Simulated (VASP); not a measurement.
# V2N3 (P-3m1) in VASP: notebook

Runs on V2N3. Level: PBEsol. Tasks: single point.

Everything below comes from runs of VASP 6.6.1. Logs are shortened: lines on timing, memory, paths and dates and some standing lists are left out, and cuts for length are marked.

## 1. The cell of the first run

It takes space group P-3m1 (No. 164, trigonal). Conventional cell: a = 2.780 Å, b = 2.780 Å, c = 6.196 Å, α = 90.00°, β = 90.00°, γ = 120.00°. Within 2.7 Å of V (site symmetry 3m) lie 6 N at 2.01 to 2.02 Å. N (site symmetry -3m) has 6 V at 2.02 Å and 2 N at 2.43 Å within 2.7 Å. N (site symmetry 3m) has 1 N at 1.33 Å within 1.8 Å.

## 2. Single point, PBEsol

The input, INCAR:

```
  PREC = Accurate
  ENCUT = 520
  EDIFF = 1E-7
  ISMEAR = 0
  SIGMA = 0.1
  LREAL = F
  LASPH = T
  NELM = 100
  ALGO = Normal
  ISIF = 2
  LWAVE = F
  LCHARG = T
  GGA = PS
  LELF = T
  LVHAR = T
  NBANDS = 28
```

The input, KPOINTS:

```
Automatic mesh
0
Gamma
  12 12 6
```

The input, POSCAR:

```
V2N3
1.0
    2.7797869938      0.0000000000      0.0000000000
   -1.3898934969      2.4073661537      0.0000000000
    0.0000000000      0.0000000000      6.1963538749
V N
2 3
Direct
    0.6666666667      0.3333333333      0.3021155180
    0.3333333333      0.6666666667      0.6978844820
    0.0000000000      0.0000000000      0.5000000000
    0.0000000000      0.0000000000      0.1074399115
    0.0000000000      0.0000000000      0.8925600885
```

Potentials or basis: VASP PAW PBE potentials, release 64 (V_sv, N).

The run is started by

```
cat potpaw_PBE.64/V_sv/POTCAR potpaw_PBE.64/N/POTCAR > POTCAR
mpirun -np 1 vasp_std > vasp.out
```

OUTCAR:

```text
PREC = Accurate
   ENCUT = 520
   EDIFF = 1E-7
   ISMEAR = 0
   LREAL = F
   LASPH = T
   NELM = 100
   ISIF = 2
   GGA = PS

 ion  position               nearest neighbor table
   1  0.667  0.333  0.302-   4 2.01   4 2.01   4 2.01   3 2.02   3 2.02   3 2.02
   2  0.333  0.667  0.698-   5 2.01   5 2.01   5 2.01   3 2.02   3 2.02   3 2.02
   3  0.000  0.000  0.500-   1 2.02   2 2.02   2 2.02   1 2.02   1 2.02   2 2.02
   4  0.000  0.000  0.107-   5 1.33   1 2.01   1 2.01   1 2.01
   5  0.000  0.000  0.893-   4 1.33   2 2.01   2 2.01   2 2.01

  LATTYP: Found a hexagonal cell.
 ALAT       =     2.7797869938
 C/A-ratio  =     2.2290750654

  Lattice vectors:

 A1 = (   2.7797869938,   0.0000000000,   0.0000000000)
 A2 = (  -1.3898934969,   2.4073661537,   0.0000000000)
 A3 = (   0.0000000000,   0.0000000000,   6.1963538749)

Analysis of symmetry for initial positions (statically):
=====================================================================
 Subroutine PRICEL returns:
 Original cell was already a primitive cell.

 Routine SETGRP: Setting up the symmetry group for a
 hexagonal supercell.

 Subroutine GETGRP returns: Found 12 space group operations
 (whereof 12 operations were pure point group operations)
 out of a pool of 24 trial point group operations.

The static configuration has the point symmetry D_3d.

Analysis of symmetry for dynamics (positions and initial velocities):
=====================================================================
 Subroutine PRICEL returns:
 Original cell was already a primitive cell.

 Routine SETGRP: Setting up the symmetry group for a
 hexagonal supercell.

 Subroutine GETGRP returns: Found 12 space group operations
 (whereof 12 operations were pure point group operations)
 out of a pool of 24 trial point group operations.

The dynamic configuration has the point symmetry D_3d.

 Subroutine INISYM returns: Found 12 space group operations
 (whereof 12 operations are pure point group operations),
 and found     1 'primitive' translations

----------------------------------------------------------------------------------------

                                     Primitive cell

  volume of cell :      41.4658

  direct lattice vectors                    reciprocal lattice vectors
     2.779786994  0.000000000  0.000000000     0.359739794  0.207695867  0.000000000
    -1.389893497  2.407366154  0.000000000     0.000000000  0.415391734  0.000000000
     0.000000000  0.000000000  6.196353875     0.000000000  0.000000000  0.161385231

  length of vectors
     2.779786994  2.779786994  6.196353875     0.415391734  0.415391734  0.161385231

  position of ions in fractional coordinates (direct lattice)
     0.666666667  0.333333333  0.302115518
     0.333333333  0.666666667  0.697884482
     0.000000000  0.000000000  0.500000000
     0.000000000  0.000000000  0.107439912
     0.000000000  0.000000000  0.892560088

  ion indices of the primitive-cell ions
   primitive index   ion index
                 1           1
                 2           2
                 3           3
                 4           4
                 5           5

----------------------------------------------------------------------------------------

 KPOINTS: Automatic mesh

Automatic generation of k-mesh.
 Grid dimensions read from file:
 generate k-points for:   12   12    6

 Generating k-lattice:

  Cartesian coordinates                     Fractional coordinates (reciprocal lattice)
     0.029978316  0.017307989  0.000000000     0.083333333  0.000000000  0.000000000
     0.000000000  0.034615978  0.000000000     0.000000000  0.083333333  0.000000000
     0.000000000  0.000000000  0.026897538     0.000000000  0.000000000  0.166666667

  Length of vectors
     0.034615978  0.034615978  0.026897538

  Shift w.r.t. Gamma in fractional coordinates (k-lattice)
     0.000000000  0.000000000  0.000000000

 Subroutine IBZKPT returns following result:
 ===========================================

 Found    100 irreducible k-points:

 Following reciprocal coordinates:
            Coordinates               Weight
  0.000000  0.000000  0.000000      1.000000
  0.083333  0.000000  0.000000      6.000000
  0.166667  0.000000  0.000000      6.000000
  0.250000  0.000000  0.000000      6.000000
  0.333333  0.000000  0.000000      6.000000
  0.416667  0.000000  0.000000      6.000000
[... 16 lines left out ...]
  0.166667  0.000000  0.166667      6.000000
  0.000000  0.166667  0.166667      6.000000
 [... further k-points ...]
   k-points           NKPTS =    100   k-points in BZ     NKDIM =    100   number of bands    NBANDS=     28
   number of dos      NEDOS =    301   number of ions     NIONS =      5
   total plane-waves  NPLWV =  27648
   dimension x,y,z NGX =    24 NGY =   24 NGZ =   48
   dimension x,y,z NGXF=    48 NGYF=   48 NGZF=   96
   ions per type =               2   3
   NGX,Y,Z   is equivalent  to a cutoff of  14.35, 14.35, 12.88 a.u.
   NGXF,Y,Z  is equivalent  to a cutoff of  28.71, 28.71, 25.76 a.u.
 SYSTEM =  unknown system
   PREC   = accura    normal or accurate (medium, high low for compatibility)
   ISTART =      0    job   : 0-new  1-cont  2-samecut
   ICHARG =      2    charge: 1-file 2-atom 10-const
   ISPIN  =      1    spin polarized calculation?
   LNONCOLLINEAR =      F non collinear calculations
   LSORBIT =      F    spin-orbit coupling
   LASPH  =      T    aspherical Exc in radial PAW
   ENCUT  =  520.0 eV  38.22 Ry    6.18 a.u.   5.17  5.17 11.52*2*pi/ulx,y,z
   NELM   =    100;   NELMIN=  2; NELMDL= -5     # of ELM steps
   EDIFF  = 0.1E-06   stopping-criterion for ELM
   LREAL  =      F    real-space projection
   EDIFFG = 0.1E-05   stopping-criterion for IOM
   NSW    =      0    number of steps for IOM
   IBRION =     -1    ionic relax: 0-MD 1-quasi-New 2-CG
   NFREE  =      0    steps in history (QN), initial steepest desc. (CG)
   ISIF   =      2    stress and relaxation
   ISYM   =      2    0-nonsym 1-usesym 2-fastsym
   POTIM  = 0.5000    time-step for ionic-motion
   TEBEG  =    0.0;   TEEND  =   0.0 temperature during run
   PSTRESS=    0.0 pullay stress
   NELECT =      41.0000    total number of electrons
   NUPDOWN=      -1.0000    fix difference up-down
   EMIN   =  10.00;   EMAX   =-10.00  energy-range for DOS
   EFERMI =   0.00;   METHOD = LEGACY
   ISMEAR =     0;   SIGMA  =   0.10  broadening in eV -4-tet -1-fermi 0-gaus
   EFERMI_NEDOS =   21; number of points for ismear=-14 and -15
   IALGO  =     38    algorithm
   IMIX   =      4    mixing-type and parameters
     AMIX     =   0.40;   BMIX     =  1.00
     AMIX_MAG =   1.60;   BMIX_MAG =  1.00
  volume/ion in A,a.u.               =       8.29        55.96
  Fermi-wavevector in a.u.,A,eV,Ry     =   1.630946  3.082040 36.191276  2.659984
  Thomas-Fermi vector in A             =   2.723163
   LORBIT       =      0    0 simple, 1 ext, 2 COOP (PROOUT), +10 PAW based schemes
   GGA     = PS    functional components
   LHFCALC =     F    Hartree Fock is set to
   AEXX    =    0.0000 exact exchange contribution
   IVDW    =     0    specifies the selected vdW correction
   LEPSILON=     F    determine dielectric tensor
   LRPA    =     F    only Hartree local field effects (RPA)
 non-spin polarized calculation
 Gauss-broadening in eV      SIGMA  =   0.10
  energy-cutoff  :      520.00
  volume of cell :       41.47
 maximum number of plane-waves:      1134
 NGX is ok and might be reduce to    24
   NGX = 11   NGY = 11   NGZ = 23

 number of electron      41.0000003 magnetization

 Free energy of the ion-electron system (eV)
  ---------------------------------------------------
  ext. energy  EPLUGINS =         0.00000000
  ---------------------------------------------------
  free energy    TOTEN  =       -49.89584999 eV

  energy without entropy =      -49.88581248  energy(sigma->0) =      -49.89083124

 E-fermi :  10.3215     XC(G=0): -13.6025

 val. band max:       10.2942890512   @ k =   0.3333   0.0000   0.5000
 cond. band min:      10.3337123297   @ k =   0.3333   0.0833   0.1667
 fundamental gap:      0.0394232785
 Fermi energy:        10.3214966669

 k-point     1 :       0.0000    0.0000    0.0000
  band No.  band energies     occupation
      1     -54.1278      2.00000
      2     -54.0898      2.00000
      3     -28.2150      2.00000
      4     -27.9195      2.00000
      5     -27.8714      2.00000
      6     -27.8714      2.00000
[... 20 lines left out ...]
     27      14.0289      0.00000
     28      14.5920      0.00000

 k-point     2 :       0.0833    0.0000    0.0000
  band No.  band energies     occupation
      1     -54.1214      2.00000
      2     -54.0845      2.00000
      3     -28.2033      2.00000
      4     -27.9314      2.00000
      5     -27.8981      2.00000
      6     -27.8898      2.00000
[... 20 lines left out ...]
     27      14.0649      0.00000
     28      14.5444      0.00000

 k-point     3 :       0.1667    0.0000    0.0000
  band No.  band energies     occupation
      1     -54.1036      2.00000
      2     -54.0702      2.00000
      3     -28.1742      2.00000
      4     -28.0290      2.00000
      5     -27.9921      2.00000
      6     -27.9100      2.00000
[... 20 lines left out ...]
     27      14.2047      0.00000
     28      14.4416      0.00000

 k-point     4 :       0.2500    0.0000    0.0000
  band No.  band energies     occupation
      1     -54.0790      2.00000
      2     -54.0508      2.00000
      3     -28.1945      2.00000
      4     -28.1612      2.00000
      5     -28.0753      2.00000
      6     -27.9463      2.00000
[... 20 lines left out ...]
     27      14.3246      0.00000
     28      14.4321      0.00000

 k-point     5 :       0.3333    0.0000    0.0000
  band No.  band energies     occupation
      1     -54.0536      2.00000
      2     -54.0320      2.00000
      3     -28.3310      2.00000
      4     -28.2859      2.00000
      5     -28.0409      2.00000
      6     -27.9816      2.00000
[... 20 lines left out ...]
     27      14.1480      0.00000
     28      14.6516      0.00000

 k-point     6 :       0.4167    0.0000    0.0000
  band No.  band energies     occupation
      1     -54.0341      2.00000
      2     -54.0190      2.00000
      3     -28.4361      2.00000
      4     -28.3819      2.00000
      5     -28.0070      2.00000
      6     -27.9963      2.00000
[... 463 lines left out ...]
      5     -27.8982      2.00000
      6     -27.8904      2.00000
[... 20 lines left out ...]
     27      14.0527      0.00000
     28      14.6516      0.00000

 k-point    22 :       0.0000    0.0833    0.1667
  band No.  band energies     occupation
      1     -54.1213      2.00000
      2     -54.0846      2.00000
      3     -28.2002      2.00000
      4     -27.9336      2.00000
      5     -27.8995      2.00000
      6     -27.8896      2.00000
[... 20 lines left out ...]
     27      14.0661      0.00000
     28      14.5045      0.00000

 k-point    23 :       0.1667    0.0000    0.1667
  band No.  band energies     occupation
      1     -54.1035      2.00000
      2     -54.0702      2.00000
      3     -28.1719      2.00000
      4     -28.0304      2.00000
      5     -27.9908      2.00000
      6     -27.9098      2.00000
[... 20 lines left out ...]
     27      14.2230      0.00000
     28      14.6541      0.00000

 k-point    24 :       0.0000    0.1667    0.1667
  band No.  band energies     occupation
      1     -54.1035      2.00000
      2     -54.0702      2.00000
      3     -28.1718      2.00000
      4     -28.0285      2.00000
      5     -27.9928      2.00000
      6     -27.9100      2.00000
[... 20 lines left out ...]
     27      14.1384      0.00000
     28      14.2196      0.00000

 [... further k-points ...]

------------------------ aborting loop because EDIFF is reached ----------------------------------------

  FORCE on cell =-STRESS in cart. coord.  units (eV):
  Direction    XX          YY          ZZ          XY          YZ          ZX
  --------------------------------------------------------------------------------------
  -------------------------------------------------------------------------------------
  Total        0.1427717      0.1427717      0.3139572     -0.0000000      0.0000000      0.0000000
  in kB        5.5164900      5.5164900     12.1308468     -0.0000000      0.0000000      0.0000000
  external PRESSURE =       7.7212756 kB  Pullay stress =       0.0000000 kB

 VOLUME and BASIS-vectors are now :
 -----------------------------------------------------------------------------
  energy-cutoff  :      520.00
  volume of cell :       41.47
      direct lattice vectors                 reciprocal lattice vectors
     2.779786994  0.000000000  0.000000000     0.359739794  0.207695867  0.000000000
    -1.389893497  2.407366154  0.000000000     0.000000000  0.415391734  0.000000000
     0.000000000  0.000000000  6.196353875     0.000000000  0.000000000  0.161385231

 POSITION                                       TOTAL-FORCE (eV/Angst)
 -----------------------------------------------------------------------------------
      1.38989      0.80246      1.87201         0.000000     -0.000000     -0.009930
     -0.00000      1.60491      4.32434        -0.000000      0.000000      0.009930
      0.00000      0.00000      3.09818        -0.000000      0.000000      0.000000
      0.00000      0.00000      0.66574         0.000000     -0.000000      0.066686
      0.00000      0.00000      5.53062         0.000000      0.000000     -0.066686
 -----------------------------------------------------------------------------------
    total drift:                               -0.000000      0.000000      0.000000

  FREE ENERGIE OF THE ION-ELECTRON SYSTEM (eV)
  ---------------------------------------------------
  free  energy   TOTEN  =       -49.8958499888 eV

  energy  without entropy=      -49.8858124832  energy(sigma->0) =      -49.89083124
```

Wall time 86 s (1 thread of AMD EPYC 9R45 (Zen 5), shared host); peak memory 0.21 GiB.

What came out:

| Item | Value |
| --- | --- |
| Free energy | -49.8958 eV |
| Pressure | 0.8 GPa |
| Largest force | 0.067 eV/Å |

Forces in eV/Å, atoms in the order of the input:
```
V    0.000  0.000 -0.010
V    0.000  0.000  0.010
N    0.000  0.000  0.000
N    0.000  0.000  0.067
N    0.000  0.000 -0.067
```

Stress tensor (GPa, compression positive):
```
0.55 0.00 0.00
0.00 0.55 0.00
0.00 0.00 1.21
```

Levels at points of the mesh, in eV from the Fermi level:
```
           k point  band 17  band 18  band 19  band 20  band 21  band 22  band 23  band 24
(0.00, 0.00, 0.00)    -3.64    -2.06    -2.06    -0.63     0.39     0.39     1.11     2.09
(0.50, 0.00, 0.00)    -3.85    -3.41    -1.37    -1.29     0.24     1.86     2.07     2.48
(0.00, 0.00, 0.50)    -3.44    -1.51    -1.19    -1.19     0.20     0.20     1.11     1.32
(0.50, 0.00, 0.50)    -4.76    -2.34    -1.85    -0.62     0.31     1.77     2.32     2.48
```

Caveat: the PAW data sets were made with another functional, which shifts forces and pressure a little; the run has no spin polarisation. With open d or f shells a metallic result of PBEsol can be an artefact of self-interaction; +U or a hybrid may open a gap.

## 3. Single point, PBEsol, collinear spin, ferromagnetic start

This run uses another cell than the first one, of 8.61 Å³/atom, 1.038 times its volume.

The input, INCAR:

```
PREC = Accurate
ENCUT = 520
EDIFF = 1E-6
ISMEAR = 0
SIGMA = 0.1
LREAL = False
LASPH = True
NELM = 150
ALGO = Normal
ISIF = 2
LWAVE = False
LCHARG = False
ISPIN = 2
MAGMOM = 2 2 0 0 0
LORBIT = 11
LMAXMIX = 4
GGA = PS
NBANDS = 32
```

The input, KPOINTS:

```
Automatic mesh
0
Gamma
  6 6 4
```

The input, POSCAR:

```
V2N3
1.0
    2.8180178473      0.0000000000      0.0000000000
   -1.4090089237      2.4404750441      0.0000000000
    0.0000000000      0.0000000000      6.2570650000
V N
2 3
Direct
    0.6666666700      0.3333333300      0.3016290000
    0.3333333300      0.6666666700      0.6983710000
    0.0000000000      0.0000000000      0.5000000000
    0.0000000000      0.0000000000      0.1069410000
    0.0000000000      0.0000000000      0.8930590000
```

Potentials or basis: VASP PAW PBE potentials, release 64 (V_sv, N).

The run is started by

```
cat potpaw_PBE.64/V_sv/POTCAR potpaw_PBE.64/N/POTCAR > POTCAR
mpirun -np 1 vasp_std > vasp.out
```

It took 64 s on 1 thread of AMD EPYC 9R45 (Zen 5), shared host; peak memory 0.18 GiB.

The run converged. Its results:

| Property | Result |
| --- | --- |
| Free energy | -49.8394 eV |
| Pressure | -10.4 GPa |
| Largest force | 0.089 eV/Å |
| Net moment | 0.00 μB per cell |
| Valence electrons inside the program's atomic spheres | V 11.74; N 3.75, 3.76 |

Forces on the atoms (eV/Å):
```
V    0.000  0.000 -0.077
V    0.000  0.000  0.077
N    0.000  0.000  0.000
N    0.000  0.000  0.089
N    0.000  0.000 -0.089
```

Stress tensor (GPa, compression positive):
```
-10.67   0.00   0.00
  0.00 -10.67   0.00
  0.00   0.00  -9.72
```

Levels at points of the mesh, in eV from the Fermi level:
Spin up:
| k point | band 18 | band 19 | band 20 | band 21 | band 22 | band 23 |
| --- | --- | --- | --- | --- | --- | --- |
| (0.00, 0.00, 0.00) | -2.02 | -2.02 | -0.63 | 0.33 | 0.33 | 1.02 |
| (0.50, 0.00, 0.00) | -3.33 | -1.35 | -1.26 | 0.20 | 1.69 | 1.90 |
| (0.00, 0.00, 0.50) | -1.45 | -1.19 | -1.19 | 0.14 | 0.14 | 1.01 |
| (0.50, 0.00, 0.50) | -2.26 | -1.83 | -0.66 | 0.26 | 1.62 | 2.14 |
Spin down:
| k point | band 16 | band 17 | band 18 | band 19 | band 20 | band 21 | band 22 | band 23 | band 24 | band 25 |
| --- | --- | --- | --- | --- | --- | --- | --- | --- | --- | --- |
| (0.00, 0.00, 0.00) | -3.58 | -3.58 | -2.02 | -2.02 | -0.63 | 0.33 | 0.33 | 1.02 | 1.93 | 1.93 |
| (0.50, 0.00, 0.00) | -5.03 | -3.82 | -3.33 | -1.35 | -1.26 | 0.20 | 1.69 | 1.90 | 2.29 | 2.31 |
| (0.00, 0.00, 0.50) | -4.16 | -3.40 | -1.45 | -1.19 | -1.19 | 0.14 | 0.14 | 1.01 | 1.21 | 1.21 |
| (0.50, 0.00, 0.50) | -4.86 | -4.62 | -2.26 | -1.83 | -0.66 | 0.26 | 1.62 | 2.14 | 2.30 | 2.40 |

Caveat: the k points lie up to 0.43 Å⁻¹ apart; the PAW data sets were made with another functional, which shifts forces and pressure a little. With open d or f shells a metallic result of PBEsol can be an artefact of self-interaction; +U or a hybrid may open a gap.
